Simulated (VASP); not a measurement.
A run of VASP 6.6.1:

The input INCAR:

```
ALGO     = Normal         # electronic algorithm
EDIFF    = 1E-8           # SCF threshold, eV
ENCUT    = 520            # plane-wave cutoff, eV
GGA      = PE             # functional
IBRION   = 8              # ionic algorithm
ISIF     = 2              # what is computed and relaxed
ISMEAR   = -1             # smearing method
LASPH    = True           # aspherical terms in the spheres
LCHARG   = True           # write CHGCAR
LREAL    = False          # projectors in reciprocal space
LWAVE    = False          # write WAVECAR
NELM     = 60             # most SCF steps
NSW      = 1              # ionic steps
PREC     = Accurate       # precision mode
SIGMA    = 0.15           # smearing width, eV
```

File KPOINTS:

```
k-points
0
Gamma
  18 18 14
```

Contents of POSCAR:

```
TaN
1.0
    2.8513198606      0.0000000000      0.0000000000
   -1.4256599303      2.4693154336      0.0000000000
    0.0000000000      0.0000000000      2.8166876186
Ta N
1 1
Direct
    0.3333333333      0.6666666667      0.5000000000
    0.0000000000      0.0000000000      0.0000000000
```

Potentials or basis: VASP PAW PBE potentials, release 64 (Ta_pv, N).

Command:

```console
$ cat potpaw_PBE.64/Ta_pv/POTCAR potpaw_PBE.64/N/POTCAR > POTCAR
$ mpirun -np 1 vasp_std > vasp.out
```

Hardware: 1 thread of Oxide Virtual Turin-like Processor (shared host).

How long does it take, and how much memory?

Run time: 23 min on 1 thread of Oxide Virtual Turin-like Processor, with other jobs on the host, peak memory 0.72 GiB. Counts: scf iterations 83, k points 296.
